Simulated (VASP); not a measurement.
TiO2, 12 atoms in the cell. Symmetry: P4_2/mnm, No. 136, tetragonal system. The conventional cell has a = 4.611 Å, b = 4.611 Å, c = 2.973 Å, α = 90.00°, β = 90.00°, γ = 90.00°. O (site symmetry m2m) has 3 Ti at 1.95 to 1.99 Å and 1 O at 2.54 Å within 2.6 Å. Ti (site symmetry mmm) has 6 O at 1.95 to 1.99 Å within 2.6 Å. 

```yaml
Program: VASP 6.6.1
Task: single point
Functional: PBE
Potentials_or_basis: VASP PAW PBE potentials, release 64 (O, Ti_sv)
Cutoff: 520 eV
k_mesh: 4 × 2 × 6
Occupations: gaussian, width 0.1 eV
Spin: collinear spin, zero start
Starting_moments: "[0.0, 0.0, 0.0, 0.0, 0.0, 0.0, 0.0, 0.0, 0.0, 0.0, 0.0, 0.0] μB"
Hubbard_terms: Ti d U = 3.0 eV
Dipole_correction: no
Further_INCAR_settings: ALGO = Normal; EDIFF = 1e-06; NBANDS = 64
```

Potentials or basis: VASP PAW PBE potentials, release 64 (O, Ti_sv).

The run is started by

```console
$ cat potpaw_PBE.64/O/POTCAR potpaw_PBE.64/Ti_sv/POTCAR > POTCAR
$ mpirun -np 1 vasp_std > vasp.out
```

Hardware: 1 thread of Intel Xeon 8481C, on a shared host.

Task: How long does it take, and how much memory?

Result: It took 9.1 min on 1 thread of Intel Xeon 8481C, on a shared host, peak memory 0.43 GiB. Counts: scf iterations 17, k points 24.
